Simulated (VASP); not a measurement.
Wanted: the native input for a VASP 6.6.1 run.

```yaml
Task: single point
Functional: LDA
Potentials_or_basis: VASP PAW LDA potentials, release 64 (Ti_sv, C)
Cutoff: 520 eV
k_mesh: 6 × 6 × 1
Occupations: fermi-dirac, width 0.1 eV
Spin: no spin polarisation
Dipole_correction: yes
Further_INCAR_settings: ALGO = Normal; EDIFF = 1e-06; NBANDS = 37; NELMDL = -8
```

The structure of Ti2C lies in POSCAR:

```
Ti2C
1.0
    3.0813960000      0.0000000000      0.0000000000
   -1.5406980000      2.6685680000      0.0000000000
    0.0000000000      0.0000000000     20.0906254448
Ti C
4 2
Direct
    0.0000000460      0.0000000920      0.4368632260
    0.6666666831      0.3333333662      0.3235339795
    0.6666667751      0.3333335502      0.6764660205
    0.3333334122      0.6666668245      0.5631367740
    0.3333333646      0.6666667291      0.3801986027
    0.0000000937      0.0000001874      0.6198013973
```

One way to write it, as run:

INCAR

```
SYSTEM = Ti2C
ALGO = Normal
DIPOL = 0.5 0.5 0.500
EDIFF = 1E-6
ENCUT = 520
GGA_COMPAT = .FALSE.
IDIPOL = 3
ISIF = 2
ISMEAR = -1
LASPH = .TRUE.
LCHARG = .FALSE.
LDIPOL = .TRUE.
LREAL = .FALSE.
LWAVE = .FALSE.
NBANDS = 37
NELM = 120
NELMDL = -8
PREC = Accurate
SIGMA = 0.1
```

KPOINTS

```
k-points
0
G
  6 6 1
  0 0 0
```

Potentials or basis: VASP PAW LDA potentials, release 64 (Ti_sv, C).

Command:

```bash
$ cat potpaw_LDA.64/Ti_sv/POTCAR potpaw_LDA.64/C/POTCAR > POTCAR
$ mpirun -np 1 vasp_std > vasp.out
```

It gave:

```json
{
  "Largest force": "0.991 eV/Å",
  "Band gap on the k mesh": "zero (bands 28 and 29 overlap by 0.36 eV)"
}
```

Caveat: the k points lie up to 0.39 Å⁻¹ apart.

Run time: 86 s on 1 thread of AMD EPYC 7R13, with other jobs on the host, peak memory 0.23 GiB.
